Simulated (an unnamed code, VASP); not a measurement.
# Si: VASP beside the unnamed code

INCAR

```
ALGO = Normal
EDIFF = 1E-6
ENCUT = 520
GGA = CA
ISIF = 2
ISMEAR = 0
LASPH = True
LCHARG = False
LREAL = False
LWAVE = False
NBANDS = 16
NELM = 80
PREC = Accurate
SIGMA = 0.05
```

KPOINTS

```
k-points
0
Gamma
  10 10 6
```

Contents of POSCAR:

```
Si
1.0
    0.0000000000     -2.7007989451     -2.7007989451
    0.0000000000      2.7007989451     -2.7007989451
    5.6538525117      0.0000000000      0.0000000000
Si
4
Direct
    0.5000000000      0.5000000000     -0.0122186067
    0.0000000000      0.0000000000      0.5122186067
    0.0000000000      0.5000000000      0.2500000000
    0.5000000000      0.0000000000      0.7500000000
```

Input for the unnamed code:

```yaml
crystal:
  lattice:
    - [0.0, -2.7007989451, -2.7007989451]
    - [0.0, 2.7007989451, -2.7007989451]
    - [5.6538525117, 0.0, 0.0]
  atoms:
    - { symbol: Si, position: [0.5, 0.5, -0.0122186067] }
    - { symbol: Si, position: [0.0, 0.0, 0.5122186067] }
    - { symbol: Si, position: [0.0, 0.5, 0.25] }
    - { symbol: Si, position: [0.5, 0.0, 0.75] }
basis:
  ecutwfc: 420
kpoints:
  mp_grid: { grid: [10, 10, 6] }
hamiltonian:
  xc: lda
  pseudopotentials: { kind: paw, paw: { folder: soft_1 } }
scf:
  occupations: { method: gaussian, width: 0.05 }
output:
  forces: true
  stress: true
  eigenvalues: true
```

Change from the starting cell: mode 6 frozen in at -0.066 Å, normal strain along x +0.0467.

Alike in both runs: task single point; functional LDA; k mesh 10 × 10 × 6; occupations gaussian, width 0.05 eV; no spin polarisation.

|  | VASP | unnamed code |
| --- | --- | --- |
| version | VASP 6.6.1 | unnamed code |
| potentials or method | VASP PAW LDA potentials, release 64 (Si), cutoff 520 eV | scalar-relativistic, plane waves, PAW |
| valence electrons in the cell | 16 | 16 |

```csv
,VASP,unnamed code,unnamed code less VASP
gap on the k mesh at the Fermi level (eV),0.08,0.09,+0.003
least direct gap on the mesh (eV),0.74,0.74,+0.002
pressure (GPa),-3.8,-3.8,-0.05
"traceless stress, the component that is largest in VASP (GPa)",-3.35,-3.35,0.000
rms of the force components (eV/Å),0.447,0.447,-0.0001
```

LDA's correlation is that of Perdew and Zunger in VASP and of Perdew and Wang (1992) in the unnamed code. Atom by atom the forces differ by 0.000 eV/Å (rms over components).

How long it took:

|  | VASP | unnamed code |
| --- | --- | --- |
| wall time | not given | 17 s |
| run on | 1 core | 1 thread |
| processor | AMD EPYC 9R45 (Zen 5) | Arm Neoverse N1 |
| launch command | `mpirun -np 1 vasp_std > vasp.out` | `dft run input.yaml --threads 1 --pin off --max-ram 2048MiB --backend cpu --events-out ev --progress --plain --runs-dir out` |

Each run was timed once on a shared host, so it is rough. A time includes anything else that the run computed. The unnamed code was a development build.
